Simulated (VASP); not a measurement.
# Ba2F3 (P-3m1) in VASP: single point with PBE

Aim: the single point of Ba2F3 with PBE.

Everything below comes from runs of VASP 6.6.1. Logs are shortened: lines on timing, memory, paths and dates and some standing lists are left out, and cuts for length are marked.

## (1) The cell of the first run

The structure is trigonal, space group P-3m1 (No. 164). The conventional cell has a = 4.476 Å, b = 4.476 Å, c = 7.818 Å, α = 90.00°, β = 90.00°, γ = 120.00°. Within 3.4 Å of Ba (site symmetry 3m) lie 7 F at 2.60 to 2.99 Å. F (site symmetry -3m) has 6 F at 2.86 Å and 6 Ba at 2.99 Å within 3.8 Å. Within 3.4 Å of F (site symmetry 3m) lie 4 Ba at 2.60 to 2.74 Å and 3 F at 2.86 Å.

## (2) Single point, PBE

File INCAR:

```
ALGO = Normal
EDIFF = 1E-7
ENCUT = 520
GGA = PE
ISIF = 2
ISMEAR = 0
LASPH = True
LCHARG = False
LREAL = False
LWAVE = False
NBANDS = 28
NELM = 80
PREC = Accurate
SIGMA = 0.1
```

File KPOINTS:

```
k-points
0
Gamma
  12 12 6
```

File POSCAR:

```
Ba2F3
1.0
    4.4764453947      0.0000000000      0.0000000000
   -2.2382226974      3.8767154305      0.0000000000
    0.0000000000      0.0000000000      7.8181172201
Ba F
2 3
Direct
    0.3333333333      0.6666666667      0.1932725501
    0.6666666667      0.3333333333      0.8067274499
    0.0000000000      0.0000000000      0.0000000000
    0.3333333333      0.6666666667      0.8422913389
    0.6666666667      0.3333333333      0.1577086611
```

Potentials or basis: VASP PAW PBE potentials, release 64 (Ba_sv, F).

Run with:

```sh
cat potpaw_PBE.64/Ba_sv/POTCAR potpaw_PBE.64/F/POTCAR > POTCAR
mpirun -np 1 vasp_std > vasp.out
```

OUTCAR:

```text
EDIFF = 1E-7
   ENCUT = 520
   GGA = PE
   ISIF = 2
   ISMEAR = 0
   LASPH = True
   LREAL = False
   NELM = 80
   PREC = Accurate

 ion  position               nearest neighbor table
   1  0.333  0.667  0.193-   5 2.60   5 2.60   5 2.60   4 2.74   3 2.99   3 2.99   3 2.99   2 3.98
                             2 3.98   2 3.98
   2  0.667  0.333  0.807-   4 2.60   4 2.60   4 2.60   5 2.74   3 2.99   3 2.99   3 2.99   1 3.98
                             1 3.98   1 3.98
   3  0.000  0.000  0.000-   1 2.99   2 2.99   2 2.99   1 2.99   2 2.99   1 2.99
   4  0.333  0.667  0.842-   2 2.60   2 2.60   2 2.60   1 2.74
   5  0.667  0.333  0.158-   1 2.60   1 2.60   1 2.60   2 2.74

  LATTYP: Found a hexagonal cell.
 ALAT       =     4.4764453947
 C/A-ratio  =     1.7465011925

  Lattice vectors:

 A1 = (   4.4764453947,   0.0000000000,   0.0000000000)
 A2 = (  -2.2382226974,   3.8767154305,   0.0000000000)
 A3 = (   0.0000000000,   0.0000000000,   7.8181172201)

Analysis of symmetry for initial positions (statically):
=====================================================================
 Subroutine PRICEL returns:
 Original cell was already a primitive cell.

 Routine SETGRP: Setting up the symmetry group for a
 hexagonal supercell.

 Subroutine GETGRP returns: Found 12 space group operations
 (whereof 12 operations were pure point group operations)
 out of a pool of 24 trial point group operations.

The static configuration has the point symmetry D_3d.

Analysis of symmetry for dynamics (positions and initial velocities):
=====================================================================
 Subroutine PRICEL returns:
 Original cell was already a primitive cell.

 Routine SETGRP: Setting up the symmetry group for a
 hexagonal supercell.

 Subroutine GETGRP returns: Found 12 space group operations
 (whereof 12 operations were pure point group operations)
 out of a pool of 24 trial point group operations.

The dynamic configuration has the point symmetry D_3d.

 Subroutine INISYM returns: Found 12 space group operations
 (whereof 12 operations are pure point group operations),
 and found     1 'primitive' translations

----------------------------------------------------------------------------------------

                                     Primitive cell

  volume of cell :     135.6749

  direct lattice vectors                    reciprocal lattice vectors
     4.476445395  0.000000000  0.000000000     0.223391533  0.128975162  0.000000000
    -2.238222697  3.876715431  0.000000000     0.000000000  0.257950324  0.000000000
     0.000000000  0.000000000  7.818117220     0.000000000  0.000000000  0.127908034

  length of vectors
     4.476445395  4.476445395  7.818117220     0.257950324  0.257950324  0.127908034

  position of ions in fractional coordinates (direct lattice)
     0.333333333  0.666666667  0.193272550
     0.666666667  0.333333333  0.806727450
     0.000000000  0.000000000  0.000000000
     0.333333333  0.666666667  0.842291339
     0.666666667  0.333333333  0.157708661

  ion indices of the primitive-cell ions
   primitive index   ion index
                 1           1
                 2           2
                 3           3
                 4           4
                 5           5

----------------------------------------------------------------------------------------

 KPOINTS: k-points

Automatic generation of k-mesh.
 Grid dimensions read from file:
 generate k-points for:   12   12    6

 Generating k-lattice:

  Cartesian coordinates                     Fractional coordinates (reciprocal lattice)
     0.018615961  0.010747930  0.000000000     0.083333333  0.000000000  0.000000000
     0.000000000  0.021495860  0.000000000     0.000000000  0.083333333  0.000000000
     0.000000000  0.000000000  0.021318006     0.000000000  0.000000000  0.166666667

  Length of vectors
     0.021495860  0.021495860  0.021318006

  Shift w.r.t. Gamma in fractional coordinates (k-lattice)
     0.000000000  0.000000000  0.000000000

 Subroutine IBZKPT returns following result:
 ===========================================

 Found    100 irreducible k-points:

 Following reciprocal coordinates:
            Coordinates               Weight
  0.000000  0.000000  0.000000      1.000000
  0.083333 -0.000000  0.000000      6.000000
  0.166667 -0.000000  0.000000      6.000000
  0.250000  0.000000  0.000000      6.000000
  0.333333  0.000000  0.000000      6.000000
  0.416667  0.000000  0.000000      6.000000
[... 16 lines left out ...]
  0.166667 -0.000000  0.166667      6.000000
  0.000000  0.166667  0.166667      6.000000
 [... further k-points ...]
   k-points           NKPTS =    100   k-points in BZ     NKDIM =    100   number of bands    NBANDS=     28
   number of dos      NEDOS =    301   number of ions     NIONS =      5
   total plane-waves  NPLWV =  77760
   dimension x,y,z NGX =    36 NGY =   36 NGZ =   60
   dimension x,y,z NGXF=    72 NGYF=   72 NGZF=  120
   ions per type =               2   3
   NGX,Y,Z   is equivalent  to a cutoff of  13.37, 13.37, 12.76 a.u.
   NGXF,Y,Z  is equivalent  to a cutoff of  26.74, 26.74, 25.52 a.u.
 SYSTEM =  unknown system
   PREC   = accura    normal or accurate (medium, high low for compatibility)
   ISTART =      0    job   : 0-new  1-cont  2-samecut
   ICHARG =      2    charge: 1-file 2-atom 10-const
   ISPIN  =      1    spin polarized calculation?
   LNONCOLLINEAR =      F non collinear calculations
   LSORBIT =      F    spin-orbit coupling
   LASPH  =      T    aspherical Exc in radial PAW
   ENCUT  =  520.0 eV  38.22 Ry    6.18 a.u.   8.32  8.32 14.54*2*pi/ulx,y,z
   NELM   =     80;   NELMIN=  2; NELMDL= -5     # of ELM steps
   EDIFF  = 0.1E-06   stopping-criterion for ELM
   LREAL  =      F    real-space projection
   EDIFFG = 0.1E-05   stopping-criterion for IOM
   NSW    =      0    number of steps for IOM
   IBRION =     -1    ionic relax: 0-MD 1-quasi-New 2-CG
   NFREE  =      0    steps in history (QN), initial steepest desc. (CG)
   ISIF   =      2    stress and relaxation
   ISYM   =      2    0-nonsym 1-usesym 2-fastsym
   POTIM  = 0.5000    time-step for ionic-motion
   TEBEG  =    0.0;   TEEND  =   0.0 temperature during run
   PSTRESS=    0.0 pullay stress
   NELECT =      41.0000    total number of electrons
   NUPDOWN=      -1.0000    fix difference up-down
   EMIN   =  10.00;   EMAX   =-10.00  energy-range for DOS
   EFERMI =   0.00;   METHOD = LEGACY
   ISMEAR =     0;   SIGMA  =   0.10  broadening in eV -4-tet -1-fermi 0-gaus
   EFERMI_NEDOS =   21; number of points for ismear=-14 and -15
   IALGO  =     38    algorithm
   IMIX   =      4    mixing-type and parameters
     AMIX     =   0.40;   BMIX     =  1.00
     AMIX_MAG =   1.60;   BMIX_MAG =  1.00
  volume/ion in A,a.u.               =      27.13       183.12
  Fermi-wavevector in a.u.,A,eV,Ry     =   1.098592  2.076037 16.420922  1.206904
  Thomas-Fermi vector in A             =   2.234972
   LORBIT       =      0    0 simple, 1 ext, 2 COOP (PROOUT), +10 PAW based schemes
   GGA     = PE    functional components
   LHFCALC =     F    Hartree Fock is set to
   AEXX    =    0.0000 exact exchange contribution
   IVDW    =     0    specifies the selected vdW correction
   LEPSILON=     F    determine dielectric tensor
   LRPA    =     F    only Hartree local field effects (RPA)
 non-spin polarized calculation
 Gauss-broadening in eV      SIGMA  =   0.10
  energy-cutoff  :      520.00
  volume of cell :      135.67
 maximum number of plane-waves:      3687
 NGX is ok and might be reduce to    36

 number of electron      41.0000030 magnetization

 Free energy of the ion-electron system (eV)
  ---------------------------------------------------
  ext. energy  EPLUGINS =         0.00000000
  ---------------------------------------------------
  free energy    TOTEN  =       -25.89911111 eV

  energy without entropy =      -25.89195663  energy(sigma->0) =      -25.89553387

 E-fermi :   2.6011     XC(G=0):  -7.9480

 val. band max:        2.5750468139   @ k =   0.3333   0.0833   0.1667
 cond. band min:       2.6082986861   @ k =   0.2500   0.1667   0.3333
 fundamental gap:      0.0332518722
 Fermi energy:         2.6011096569

 k-point     1 :       0.0000    0.0000    0.0000
  band No.  band energies     occupation
      1     -26.6258      2.00000
      2     -26.4438      2.00000
      3     -22.3980      2.00000
      4     -22.3197      2.00000
      5     -21.3643      2.00000
      6     -11.9134      2.00000
[... 20 lines left out ...]
     27       6.8677      0.00000
     28       6.9039      0.00000

 k-point     2 :       0.0833   -0.0000    0.0000
  band No.  band energies     occupation
      1     -26.6158      2.00000
      2     -26.4391      2.00000
      3     -22.4104      2.00000
      4     -22.3339      2.00000
      5     -21.3675      2.00000
      6     -11.9096      2.00000
[... 20 lines left out ...]
     27       6.8141      0.00000
     28       6.8559      0.00000

 k-point     3 :       0.1667   -0.0000    0.0000
  band No.  band energies     occupation
      1     -26.5879      2.00000
      2     -26.4265      2.00000
      3     -22.4442      2.00000
      4     -22.3726      2.00000
      5     -21.3763      2.00000
      6     -11.8962      2.00000
[... 20 lines left out ...]
     27       6.6190      0.00000
     28       6.8131      0.00000

 k-point     4 :       0.2500    0.0000    0.0000
  band No.  band energies     occupation
      1     -26.5474      2.00000
      2     -26.4106      2.00000
      3     -22.4899      2.00000
      4     -22.4261      2.00000
      5     -21.3892      2.00000
      6     -11.8696      2.00000
[... 578 lines left out ...]
     27       6.8125      0.00000
     28       6.8564      0.00000

 k-point    23 :       0.1667   -0.0000    0.1667
  band No.  band energies     occupation
      1     -26.5876      2.00000
      2     -26.4268      2.00000
      3     -22.4441      2.00000
      4     -22.3727      2.00000
      5     -21.3762      2.00000
      6     -11.8893      2.00000
[... 20 lines left out ...]
     27       6.3283      0.00000
     28       6.5423      0.00000

 k-point    24 :       0.0000    0.1667    0.1667
  band No.  band energies     occupation
      1     -26.5876      2.00000
      2     -26.4268      2.00000
      3     -22.4441      2.00000
      4     -22.3727      2.00000
      5     -21.3762      2.00000
      6     -11.8876      2.00000
[... 20 lines left out ...]
     27       6.6408      0.00000
     28       6.8738      0.00000

 [... further k-points ...]

------------------------ aborting loop because EDIFF is reached ----------------------------------------

  FORCE on cell =-STRESS in cart. coord.  units (eV):
  Direction    XX          YY          ZZ          XY          YZ          ZX
  --------------------------------------------------------------------------------------
  -------------------------------------------------------------------------------------
  Total        0.7316558      0.7316558      0.2713249     -0.0000000     -0.0000000      0.0000000
  in kB        8.6400843      8.6400843      3.2040620     -0.0000000     -0.0000000      0.0000000
  external PRESSURE =       6.8280769 kB  Pullay stress =       0.0000000 kB

 VOLUME and BASIS-vectors are now :
 -----------------------------------------------------------------------------
  energy-cutoff  :      520.00
  volume of cell :      135.67
      direct lattice vectors                 reciprocal lattice vectors
     4.476445395  0.000000000  0.000000000     0.223391533  0.128975162  0.000000000
    -2.238222697  3.876715431  0.000000000     0.000000000  0.257950324  0.000000000
     0.000000000  0.000000000  7.818117220     0.000000000  0.000000000  0.127908034

 POSITION                                       TOTAL-FORCE (eV/Angst)
 -----------------------------------------------------------------------------------
     -0.00000      2.58448      1.51103         0.000000      0.000000      0.116415
      2.23822      1.29224      6.30709        -0.000000     -0.000000     -0.116415
      0.00000      0.00000      0.00000         0.000000      0.000000      0.000000
     -0.00000      2.58448      6.58513        -0.000000     -0.000000     -0.011117
      2.23822      1.29224      1.23298         0.000000      0.000000      0.011117
 -----------------------------------------------------------------------------------
    total drift:                                0.000000      0.000000     -0.000000

  FREE ENERGIE OF THE ION-ELECTRON SYSTEM (eV)
  ---------------------------------------------------
  free  energy   TOTEN  =       -25.8991111098 eV

  energy  without entropy=      -25.8919566293  energy(sigma->0) =      -25.89553387
```

It took 8.8 min on 1 thread of AMD EPYC 7R43 (Zen 3), shared host; peak memory 0.42 GiB.

Results:

* Free energy: -25.8991 eV
* Pressure: 0.7 GPa
* Largest force: 0.116 eV/Å
* Band gap on the k mesh: zero (an odd number of electrons rules out a gap without spin polarisation)

Forces in eV/Å, atoms in the order of the input:
```
Ba   0.000  0.000  0.116
Ba   0.000  0.000 -0.116
F    0.000  0.000  0.000
F    0.000  0.000 -0.011
F    0.000  0.000  0.011
```

Caveat: spin-orbit coupling is left out, which moves the levels of the heavy elements; an odd number of electrons without spin polarisation forces a metal; a magnetic or distorted state may lie lower.

The gap in the log of VASP goes by the Fermi energy; the results here count the filled bands.